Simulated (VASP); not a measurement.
**Cd15S16 (a cell with a defect): single point with PBE**

System: Cd15S16 (a cell with a defect).

```
Cd S
1.0
     8.32778    0.00000    0.00000
    -4.16389    7.21207    0.00000
     0.00000    0.00000   13.53501
Cd S
15 16
Direct
  0.49049 0.24662 0.33289
  0.17119 0.32945 0.00576
  0.34580 0.17267 0.72913
  0.12598 0.31536 0.49582
  0.32517 0.66260 0.24515
  0.17036 0.84014 0.00523
  0.32268 0.66142 0.74550
  0.12507 0.81009 0.49541
  0.87505 0.16712 0.24813
  0.64928 0.32433 0.00762
  0.81557 0.17031 0.75199
  0.87443 0.70813 0.24753
  0.66102 0.83058 0.99669
  0.81506 0.64506 0.75178
  0.65555 0.82815 0.49382
  0.32628 0.16291 0.48860
  0.20507 0.33089 0.18901
  0.33323 0.16606 0.92224
  0.15099 0.32672 0.68531
  0.30892 0.65467 0.43176
  0.20392 0.87267 0.18829
  0.32632 0.66269 0.93277
  0.15047 0.82384 0.68499
  0.80160 0.15532 0.42595
  0.70881 0.35446 0.19310
  0.83218 0.16983 0.93994
  0.67407 0.33684 0.66604
  0.80036 0.64610 0.42537
  0.66812 0.83475 0.17997
  0.83125 0.66174 0.93969
  0.65828 0.82931 0.68417
```

```yaml
Program: VASP 6.6.1
Task: single point
Functional: PBE
Potentials_or_basis: VASP PAW PBE potentials, release 64 (Cd, S)
Cutoff: 400 eV
k_mesh: 1 × 1 × 1
Occupations: fermi-dirac, width 0.01 eV
Spin: no spin polarisation
```

```json
{"Largest force": "0.052 eV/Å"}
```

Forces on the atoms (eV/Å):
```
Cd  -0.011 -0.007 -0.009
Cd  -0.003 -0.001 -0.003
Cd   0.002  0.000  0.008
Cd  -0.004  0.000 -0.011
Cd  -0.006 -0.004 -0.006
Cd  -0.003  0.000 -0.004
Cd   0.002  0.002 -0.004
Cd  -0.005 -0.003 -0.011
Cd   0.009 -0.004 -0.011
Cd  -0.005 -0.002 -0.001
Cd  -0.003 -0.006  0.002
Cd   0.001  0.008 -0.007
Cd  -0.001 -0.001 -0.009
Cd  -0.006  0.001  0.002
Cd   0.000 -0.001  0.000
S    0.017  0.009  0.043
S    0.035 -0.014  0.014
S   -0.006 -0.003 -0.017
S    0.003 -0.007  0.002
S    0.004  0.001  0.014
S    0.007  0.041  0.017
S   -0.004 -0.003  0.002
S   -0.004  0.006  0.002
S   -0.042  0.019  0.024
S    0.012  0.007 -0.022
S    0.004  0.007  0.001
S   -0.002 -0.001 -0.051
S   -0.002 -0.044  0.025
S   -0.003 -0.002  0.008
S    0.008 -0.001  0.001
S    0.006  0.003  0.003
```

Levels at points of the mesh, in eV from the Fermi level:
```csv
k point,band 135,band 136,band 137,band 138,band 139,band 140,band 141,band 142,band 143,band 144
"(0.00, 0.00, 0.00)",-0.66,-0.61,-0.50,-0.36,-0.29,0.68,2.18,2.41,2.47,2.57
```

Run time: 4.8 min on 1 thread of Intel Xeon 8481C (shared host), peak memory 0.54 GiB.

Caveat: the k points lie up to 0.87 Å⁻¹ apart, too coarse for converged energies, forces and pressures; the cell carries a net charge on a neutralising background, which shifts energy and pressure; the cell is charged against a uniform background, so pressure and absolute levels hang on convention.
